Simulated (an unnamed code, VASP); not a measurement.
# SiO2: VASP beside the unnamed code

```
Si O
1.0
     7.08175    0.00000    0.00000
     0.00000    7.08175    0.00000
     0.00000    0.00000    7.08175
Si O
8 16
Direct
  0.97713 0.52287 0.47713
  0.52287 0.47713 0.97713
  0.47713 0.97713 0.52287
  0.02287 0.02287 0.02287
  0.71418 0.78582 0.21418
  0.78582 0.21418 0.71418
  0.21418 0.71418 0.78582
  0.28582 0.28582 0.28582
  0.86072 0.33283 0.53261
  0.36072 0.16717 0.46739
  0.13928 0.83283 0.96739
  0.16717 0.46739 0.36072
  0.96739 0.13928 0.83283
  0.46739 0.36072 0.16717
  0.33283 0.53261 0.86072
  0.53261 0.86072 0.33283
  0.15419 0.15419 0.15419
  0.34581 0.84581 0.65419
  0.65419 0.34581 0.84581
  0.84581 0.65419 0.34581
  0.63928 0.66717 0.03261
  0.03261 0.63928 0.66717
  0.66717 0.03261 0.63928
  0.83283 0.96739 0.13928
```

Alike in both runs: functional PBE; k mesh 4 × 4 × 4; occupations fermi-dirac, width 0.01 eV; no spin polarisation.

The unnamed code relaxed the structure, and its values are those at the end. VASP's run is a single point on that final structure, the one shown.

|  | VASP | unnamed code |
| --- | --- | --- |
| version | VASP 6.6.1 | unnamed code |
| potentials or method | VASP PAW PBE potentials, release 64 (Si, O) | plane-wave PAW, scalar-relativistic |
| plane-wave cutoff (eV) | 520 | 420 |
| valence electrons in the cell | 128 | 128 |

|  | VASP | unnamed code | unnamed code less VASP |
| --- | --- | --- | --- |
| gap on the k mesh at the Fermi level (eV) | 5.75 | 5.75 | +0.002 |
| pressure (GPa) | 1.2 | 1.1 | -0.09 |
| rms of the force components (eV/Å) | 0.012 | 0.003 | -0.0092 |

The unnamed code's warnings: stress scf threshold loose.

How long it took:

|  | VASP | unnamed code |
| --- | --- | --- |
| wall time | not given | 41 s |
| run on | 1 core | 4 threads |
| processor | Intel Xeon Platinum 8488C (Sapphire Rapids) | Arm Neoverse V2 |
| launch command | `mpirun -np 1 vasp_std > vasp.out` | `dft run input.yaml --threads 4 --pin off --max-ram 8192MiB --backend cpu --events-out ev --progress --plain --runs-dir out` |

Each time is that of a single run on a shared host, so it is rough. The unnamed code's time covers its whole relaxation, of 5 steps. The unnamed code was a development build. These times show the scale of the cost.
